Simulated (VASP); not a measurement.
# Zn4Se3S (P-43m) in VASP: notebook

Zn4Se3S is run at these levels: PBE; tasks: single point.

Everything below comes from runs of VASP 6.6.1. Logs are shortened: lines on timing, memory, paths and dates and some standing lists are left out, and cuts for length are marked.

**1. The cell of the first run**

It takes space group P-43m (No. 215, cubic). Conventional cell: a = 5.659 Å, b = 5.659 Å, c = 5.659 Å, α = 90.00°, β = 90.00°, γ = 90.00°. S (site symmetry -43m) has 4 Zn at 2.39 Å within 3.2 Å. Within 3.2 Å of Zn (site symmetry 3m) lie 1 S at 2.39 Å and 3 Se at 2.47 Å. Within 3.3 Å of Se (site symmetry -42m) lie 4 Zn at 2.47 Å.

**2. Single point, PBE**

The input, INCAR:

```
SYSTEM = Zn4Se3S
  ALGO = Normal
  EDIFF = 1E-6
  ENCUT = 520
  GGA = PE
  ISIF = 2
  ISMEAR = 0
  LASPH = .TRUE.
  LCHARG = .FALSE.
  LREAL = .FALSE.
  LWAVE = .FALSE.
  NBANDS = 46
  NELM = 100
  PREC = Accurate
  SIGMA = 0.01
```

The input, KPOINTS:

```
k-points
0
G
  4 4 4
  0 0 0
```

The input, POSCAR:

```
Zn4Se3S
1.0
    5.6589511754      0.0000000000      0.0000000000
    0.0000000000      5.6589511754      0.0000000000
    0.0000000000      0.0000000000      5.6589511754
S Zn Se
1 4 3
Direct
    0.0000000000      0.0000000000      0.0000000000
    0.7566157996      0.7566157996      0.7566157996
    0.2433842004      0.2433842004      0.7566157996
    0.2433842004      0.7566157996      0.2433842004
    0.7566157996      0.2433842004      0.2433842004
    0.5000000000      0.5000000000      0.0000000000
    0.5000000000      0.0000000000      0.5000000000
    0.0000000000      0.5000000000      0.5000000000
```

Potentials or basis: VASP PAW PBE potentials, release 64 (S, Zn, Se).

Run with:

```sh
$ cat potpaw_PBE.64/S/POTCAR potpaw_PBE.64/Zn/POTCAR potpaw_PBE.64/Se/POTCAR > POTCAR
$ mpirun -np 1 vasp_std > vasp.out
```

OUTCAR:

```text
SYSTEM = Zn4Se3S
   EDIFF = 1E-6
   ENCUT = 520
   GGA = PE
   ISIF = 2
   ISMEAR = 0
   LASPH = .TRUE.
   LREAL = .FALSE.
   NELM = 100
   PREC = Accurate

 ion  position               nearest neighbor table
   1  0.000  0.000  0.000-   2 2.39   3 2.39   4 2.39   5 2.39
   2  0.757  0.757  0.757-   1 2.39   6 2.47   7 2.47   8 2.47
   3  0.243  0.243  0.757-   1 2.39   6 2.47   7 2.47   8 2.47
   4  0.243  0.757  0.243-   1 2.39   6 2.47   7 2.47   8 2.47
   5  0.757  0.243  0.243-   1 2.39   6 2.47   7 2.47   8 2.47
   6  0.500  0.500  0.000-   2 2.47   3 2.47   4 2.47   5 2.47
   7  0.500  0.000  0.500-   2 2.47   3 2.47   4 2.47   5 2.47
   8  0.000  0.500  0.500-   2 2.47   3 2.47   4 2.47   5 2.47

  LATTYP: Found a simple cubic cell.
 ALAT       =     5.6589511754

  Lattice vectors:

 A1 = (   5.6589511754,   0.0000000000,   0.0000000000)
 A2 = (   0.0000000000,   5.6589511754,   0.0000000000)
 A3 = (   0.0000000000,   0.0000000000,   5.6589511754)

Analysis of symmetry for initial positions (statically):
=====================================================================
 Subroutine PRICEL returns:
 Original cell was already a primitive cell.

 Routine SETGRP: Setting up the symmetry group for a
 simple cubic supercell.

 Subroutine GETGRP returns: Found 24 space group operations
 (whereof 24 operations were pure point group operations)
 out of a pool of 48 trial point group operations.

The static configuration has the point symmetry T_d .

Analysis of symmetry for dynamics (positions and initial velocities):
=====================================================================
 Subroutine PRICEL returns:
 Original cell was already a primitive cell.

 Routine SETGRP: Setting up the symmetry group for a
 simple cubic supercell.

 Subroutine GETGRP returns: Found 24 space group operations
 (whereof 24 operations were pure point group operations)
 out of a pool of 48 trial point group operations.

The dynamic configuration has the point symmetry T_d .

 Subroutine INISYM returns: Found 24 space group operations
 (whereof 24 operations are pure point group operations),
 and found     1 'primitive' translations

----------------------------------------------------------------------------------------

                                     Primitive cell

  volume of cell :     181.2207

  direct lattice vectors                    reciprocal lattice vectors
     5.658951175  0.000000000  0.000000000     0.176711191  0.000000000  0.000000000
     0.000000000  5.658951175  0.000000000     0.000000000  0.176711191  0.000000000
     0.000000000  0.000000000  5.658951175     0.000000000  0.000000000  0.176711191

  length of vectors
     5.658951175  5.658951175  5.658951175     0.176711191  0.176711191  0.176711191

  position of ions in fractional coordinates (direct lattice)
     0.000000000  0.000000000  0.000000000
     0.756615800  0.756615800  0.756615800
     0.243384200  0.243384200  0.756615800
     0.243384200  0.756615800  0.243384200
     0.756615800  0.243384200  0.243384200
     0.500000000  0.500000000  0.000000000
     0.500000000  0.000000000  0.500000000
     0.000000000  0.500000000  0.500000000

  ion indices of the primitive-cell ions
   primitive index   ion index
                 1           1
                 2           2
                 3           3
                 4           4
                 5           5
                 6           6
                 7           7
                 8           8

----------------------------------------------------------------------------------------

 KPOINTS: k-points

Automatic generation of k-mesh.
 Grid dimensions read from file:
 generate k-points for:    4    4    4

 Generating k-lattice:

  Cartesian coordinates                     Fractional coordinates (reciprocal lattice)
     0.044177798  0.000000000  0.000000000     0.250000000  0.000000000  0.000000000
     0.000000000  0.044177798  0.000000000     0.000000000  0.250000000  0.000000000
     0.000000000  0.000000000  0.044177798     0.000000000  0.000000000  0.250000000

  Length of vectors
     0.044177798  0.044177798  0.044177798

  Shift w.r.t. Gamma in fractional coordinates (k-lattice)
     0.000000000  0.000000000  0.000000000

 Subroutine IBZKPT returns following result:
 ===========================================

 Found     10 irreducible k-points:

 Following reciprocal coordinates:
            Coordinates               Weight
  0.000000  0.000000  0.000000      1.000000
  0.250000  0.000000  0.000000      6.000000
  0.500000  0.000000  0.000000      3.000000
  0.250000  0.250000  0.000000     12.000000
  0.500000  0.250000  0.000000     12.000000
  0.500000  0.500000  0.000000      3.000000
  0.250000  0.250000  0.250000      8.000000
  0.500000  0.250000  0.250000     12.000000
  0.500000  0.500000  0.250000      6.000000
  0.500000  0.500000  0.500000      1.000000
   k-points           NKPTS =     10   k-points in BZ     NKDIM =     10   number of bands    NBANDS=     46
   number of dos      NEDOS =    301   number of ions     NIONS =      8
   total plane-waves  NPLWV =  74088
   dimension x,y,z NGX =    42 NGY =   42 NGZ =   42
   dimension x,y,z NGXF=    84 NGYF=   84 NGZF=   84
   ions per type =               1   4   3
   NGX,Y,Z   is equivalent  to a cutoff of  12.34, 12.34, 12.34 a.u.
   NGXF,Y,Z  is equivalent  to a cutoff of  24.68, 24.68, 24.68 a.u.
 SYSTEM =  Zn4Se3S
   PREC   = accura    normal or accurate (medium, high low for compatibility)
   ISTART =      0    job   : 0-new  1-cont  2-samecut
   ICHARG =      2    charge: 1-file 2-atom 10-const
   ISPIN  =      1    spin polarized calculation?
   LNONCOLLINEAR =      F non collinear calculations
   LSORBIT =      F    spin-orbit coupling
   LASPH  =      T    aspherical Exc in radial PAW
   ENCUT  =  520.0 eV  38.22 Ry    6.18 a.u.  10.52 10.52 10.52*2*pi/ulx,y,z
   NELM   =    100;   NELMIN=  2; NELMDL= -5     # of ELM steps
   EDIFF  = 0.1E-05   stopping-criterion for ELM
   LREAL  =      F    real-space projection
[... 7 lines left out ...]
   TEBEG  =    0.0;   TEEND  =   0.0 temperature during run
   PSTRESS=    0.0 pullay stress
   NELECT =      72.0000    total number of electrons
   NUPDOWN=      -1.0000    fix difference up-down
   EMIN   =  10.00;   EMAX   =-10.00  energy-range for DOS
   EFERMI =   0.00;   METHOD = LEGACY
   ISMEAR =     0;   SIGMA  =   0.01  broadening in eV -4-tet -1-fermi 0-gaus
   EFERMI_NEDOS =   21; number of points for ismear=-14 and -15
   IALGO  =     38    algorithm
   IMIX   =      4    mixing-type and parameters
     AMIX     =   0.40;   BMIX     =  1.00
     AMIX_MAG =   1.60;   BMIX_MAG =  1.00
  volume/ion in A,a.u.               =      22.65       152.87
  Fermi-wavevector in a.u.,A,eV,Ry     =   1.203510  2.274304 19.707174  1.448436
  Thomas-Fermi vector in A             =   2.339261
   LORBIT       =      0    0 simple, 1 ext, 2 COOP (PROOUT), +10 PAW based schemes
   GGA     = PE    functional components
   LHFCALC =     F    Hartree Fock is set to
   AEXX    =    0.0000 exact exchange contribution
   IVDW    =     0    specifies the selected vdW correction
   LEPSILON=     F    determine dielectric tensor
   LRPA    =     F    only Hartree local field effects (RPA)
 non-spin polarized calculation
 Gauss-broadening in eV      SIGMA  =   0.01
  energy-cutoff  :      520.00
  volume of cell :      181.22
 maximum number of plane-waves:      4945
   NGX = 21   NGY = 21   NGZ = 21

 number of electron      71.9999902 magnetization

 Free energy of the ion-electron system (eV)
  ---------------------------------------------------
  ext. energy  EPLUGINS =         0.00000000
  ---------------------------------------------------
  free energy    TOTEN  =       -24.88865323 eV

  energy without entropy =      -24.88865323  energy(sigma->0) =      -24.88865323

 E-fermi :   1.5778     XC(G=0):  -9.2595

 val. band max:        1.4885342647   @ k =   0.0000   0.0000   0.0000
 cond. band min:       2.8058030320   @ k =   0.0000   0.0000   0.0000
 fundamental gap:      1.3172687674
 Fermi energy:         1.5778088019

 k-point     1 :       0.0000    0.0000    0.0000
  band No.  band energies     occupation
      1     -11.5660      2.00000
      2     -10.5725      2.00000
      3     -10.5151      2.00000
      4     -10.5151      2.00000
      5      -4.9352      2.00000
      6      -4.9352      2.00000
[... 38 lines left out ...]
     45       7.4366      0.00000
     46       7.4366      0.00000

 k-point     2 :       0.2500    0.0000    0.0000
  band No.  band energies     occupation
      1     -11.4344      2.00000
      2     -10.7121      2.00000
      3     -10.5475      2.00000
      4     -10.5125      2.00000
      5      -4.9429      2.00000
      6      -4.9025      2.00000
[... 38 lines left out ...]
     45       8.0665      0.00000
     46       8.0665      0.00000

 k-point     3 :       0.5000    0.0000    0.0000
  band No.  band energies     occupation
      1     -11.1016      2.00000
      2     -11.0842      2.00000
      3     -10.5479      2.00000
      4     -10.5100      2.00000
      5      -4.9505      2.00000
      6      -4.9185      2.00000
[... 38 lines left out ...]
     45       8.5489      0.00000
     46       8.5667      0.00000

 k-point     4 :       0.2500    0.2500    0.0000
  band No.  band energies     occupation
      1     -11.3158      2.00000
      2     -10.6986      2.00000
      3     -10.6636      2.00000
      4     -10.5498      2.00000
      5      -4.9110      2.00000
      6      -4.8978      2.00000
[... 234 lines left out ...]
     45       8.5896      0.00000
     46       8.6164      0.00000

 k-point     9 :       0.5000    0.5000    0.2500
  band No.  band energies     occupation
      1     -10.8440      2.00000
      2     -10.7912      2.00000
      3     -10.7912      2.00000
      4     -10.7905      2.00000
      5      -4.8595      2.00000
      6      -4.8522      2.00000
[... 38 lines left out ...]
     45       8.1716      0.00000
     46       8.4127      0.00000

 k-point    10 :       0.5000    0.5000    0.5000
  band No.  band energies     occupation
      1     -10.8354      2.00000
      2     -10.7813      2.00000
      3     -10.7813      2.00000
      4     -10.7813      2.00000
      5      -4.8634      2.00000
      6      -4.8634      2.00000
[... 38 lines left out ...]
     45       8.0375      0.00000
     46       8.0807      0.00000

------------------------ aborting loop because EDIFF is reached ----------------------------------------

  FORCE on cell =-STRESS in cart. coord.  units (eV):
  Direction    XX          YY          ZZ          XY          YZ          ZX
  --------------------------------------------------------------------------------------
  -------------------------------------------------------------------------------------
  Total        0.2614573      0.2614573      0.2614573      0.0000000      0.0000000      0.0000000
  in kB        2.3115514      2.3115514      2.3115514      0.0000000      0.0000000      0.0000000
  external PRESSURE =       2.3115514 kB  Pullay stress =       0.0000000 kB

 VOLUME and BASIS-vectors are now :
 -----------------------------------------------------------------------------
  energy-cutoff  :      520.00
  volume of cell :      181.22
      direct lattice vectors                 reciprocal lattice vectors
     5.658951175  0.000000000  0.000000000     0.176711191  0.000000000  0.000000000
     0.000000000  5.658951175  0.000000000     0.000000000  0.176711191  0.000000000
     0.000000000  0.000000000  5.658951175     0.000000000  0.000000000  0.176711191

 POSITION                                       TOTAL-FORCE (eV/Angst)
 -----------------------------------------------------------------------------------
      0.00000      0.00000      0.00000        -0.000000      0.000000     -0.000000
      4.28165      4.28165      4.28165         0.002086      0.002086      0.002086
      1.37730      1.37730      4.28165        -0.002086     -0.002086      0.002086
      1.37730      4.28165      1.37730        -0.002086      0.002086     -0.002086
      4.28165      1.37730      1.37730         0.002086     -0.002086     -0.002086
      2.82948      2.82948      0.00000        -0.000000      0.000000     -0.000000
      2.82948      0.00000      2.82948        -0.000000     -0.000000     -0.000000
      0.00000      2.82948      2.82948        -0.000000      0.000000     -0.000000
 -----------------------------------------------------------------------------------
    total drift:                               -0.000000     -0.000000      0.000000

  FREE ENERGIE OF THE ION-ELECTRON SYSTEM (eV)
  ---------------------------------------------------
  free  energy   TOTEN  =       -24.8886532262 eV

  energy  without entropy=      -24.8886532262  energy(sigma->0) =      -24.88865323
```

Wall time 96 s (1 thread of Intel Xeon 8259CL, shared host); peak memory 0.28 GiB.

What came out:

```yaml
Free_energy: -24.8887 eV
Pressure: 0.2 GPa
Largest_force: 0.004 eV/Å
Band_gap_on_the_k_mesh: 1.32 eV
```

Forces in eV/Å, atoms in the order of the input:
```
S    0.000  0.000  0.000
Zn   0.002  0.002  0.002
Zn  -0.002 -0.002  0.002
Zn  -0.002  0.002 -0.002
Zn   0.002 -0.002 -0.002
Se   0.000  0.000  0.000
Se   0.000  0.000  0.000
Se   0.000  0.000  0.000
```

**3. Single point, PBE (23.33 Å³/atom)**

This run uses another cell than the first one, of 23.33 Å³/atom.

The input, INCAR:

```
  PREC = Accurate
  ENCUT = 520
  EDIFF = 1E-6
  ISMEAR = 0
  SIGMA = 0.01
  LREAL = False
  LASPH = True
  NELM = 60
  ALGO = Normal
  ISIF = 2
  LWAVE = False
  LCHARG = False
  GGA = PE
  NBANDS = 46
```

The input, KPOINTS:

```
regular mesh
0
Gamma
  4 4 4
```

POSCAR, as its differences from that of step 2:

```diff
@@ -2,5 +2,5 @@
 1.0
-    5.6589511754      0.0000000000      0.0000000000
-    0.0000000000      5.6589511754      0.0000000000
-    0.0000000000      0.0000000000      5.6589511754
+    5.7149840390      0.0000000000      0.0000000000
+    0.0000000000      5.7149840390      0.0000000000
+    0.0000000000      0.0000000000      5.7149840390
 S Zn Se
```

Potentials or basis: VASP PAW PBE potentials, release 64 (S, Zn, Se).

Run with:

```sh
$ cat potpaw_PBE.64/S/POTCAR potpaw_PBE.64/Zn/POTCAR potpaw_PBE.64/Se/POTCAR > POTCAR
$ mpirun -np 1 vasp_std > vasp.out
```

Wall time 1.9 min (1 thread of Intel Xeon 8259CL, shared host); peak memory 0.35 GiB.

The run converged. Its results:

| Item | Value |
| --- | --- |
| Free energy | -24.8676 eV |
| Pressure | -1.4 GPa |
| Largest force | 0.008 eV/Å |
| Band gap on the k mesh | 1.20 eV |

Forces in eV/Å, atoms in the order of the input:
```
S    0.000  0.000  0.000
Zn  -0.005 -0.005 -0.005
Zn   0.005  0.005 -0.005
Zn   0.005 -0.005  0.005
Zn  -0.005  0.005  0.005
Se   0.000  0.000  0.000
Se   0.000  0.000  0.000
Se   0.000  0.000  0.000
```

Levels at points of the mesh, in eV from the valence-band top:
```tsv
k point	band 32	band 33	band 34	band 35	band 36	band 37	band 38	band 39	band 40	band 41
(0.00, 0.00, 0.00)	-1.91	-1.91	0.00	0.00	0.00	1.20	3.08	3.08	3.43	3.57
(0.50, 0.00, 0.00)	-2.36	-1.29	-1.29	-0.98	-0.98	3.72	3.90	4.17	4.18	5.34
(0.50, 0.50, 0.00)	-2.16	-1.01	-1.01	-0.73	-0.60	3.98	4.02	4.20	4.20	6.20
(0.50, 0.50, 0.50)	-0.68	-0.68	-0.68	-0.57	-0.57	2.42	2.65	2.65	2.65	6.30
```

**4. Single point, PBE (24.01 Å³/atom)**

This run uses another cell than the first one, of 24.01 Å³/atom.

The input, INCAR:

```
SYSTEM = Zn4Se3S
PREC = Accurate ; ENCUT = 520
EDIFF = 1E-6 ; ISMEAR = 0
SIGMA = 0.01 ; LREAL = .False.
LASPH = .True. ; NELM = 100
ALGO = Normal ; ISIF = 2
LWAVE = .False. ; LCHARG = .False.
GGA = PE ; NBANDS = 46
```

The input, KPOINTS:

```
Automatic mesh
0
Gamma
  4 4 4
  0 0 0
```

POSCAR, as its differences from that of step 3:

```diff
@@ -2,5 +2,5 @@
 1.0
-    5.7149840390      0.0000000000      0.0000000000
-    0.0000000000      5.7149840390      0.0000000000
-    0.0000000000      0.0000000000      5.7149840390
+    5.7699391799      0.0000000000      0.0000000000
+    0.0000000000      5.7699391799      0.0000000000
+    0.0000000000      0.0000000000      5.7699391799
 S Zn Se
```

Run with:

```sh
$ cat potpaw_PBE.64/S/POTCAR potpaw_PBE.64/Zn/POTCAR potpaw_PBE.64/Se/POTCAR > POTCAR
$ mpirun -np 1 vasp_std > vasp.out
```

Wall time 1.8 min (1 thread of Intel Xeon 8259CL, shared host); peak memory 0.37 GiB.

Results (log left out):

- Free energy: -24.7941 eV
- Pressure: -2.9 GPa
- Largest force: 0.019 eV/Å
- Band gap on the k mesh: 1.09 eV

Forces on the atoms (eV/Å):
```
S    0.000  0.000  0.000
Zn  -0.011 -0.011 -0.011
Zn   0.011  0.011 -0.011
Zn   0.011 -0.011  0.011
Zn  -0.011  0.011  0.011
Se   0.000  0.000  0.000
Se   0.000  0.000  0.000
Se   0.000  0.000  0.000
```

Levels at points of the mesh, in eV from the valence-band top:
```csv
k point,band 34,band 35,band 36,band 37,band 38,band 39
"(0.00, 0.00, 0.00)",0.00,0.00,0.00,1.09,3.14,3.14
"(0.50, 0.00, 0.00)",-1.24,-0.93,-0.93,3.62,3.80,4.20
"(0.50, 0.50, 0.00)",-0.97,-0.70,-0.57,3.89,3.93,4.10
"(0.50, 0.50, 0.50)",-0.65,-0.54,-0.54,2.37,2.59,2.59
```

**5. The runs side by side**

```csv
cell,gap on the mesh (eV),pressure (GPa),largest force (eV/Å)
"a = 5.659 Å, 8 atoms",1.32,0.2,-
"a = 5.715 Å, 8 atoms",1.20,-1.4,0.01
"a = 5.770 Å, 8 atoms",1.09,-2.9,0.02
```

Alike in all rows: task single point; level PBE; potentials or basis VASP PAW PBE potentials, release 64 (S, Zn, Se); no spin polarisation; k mesh 4 × 4 × 4; cutoff (eV) 520; smearing gaussian 0.01 eV.

Absolute energies hang on the potentials; compare differences alone.
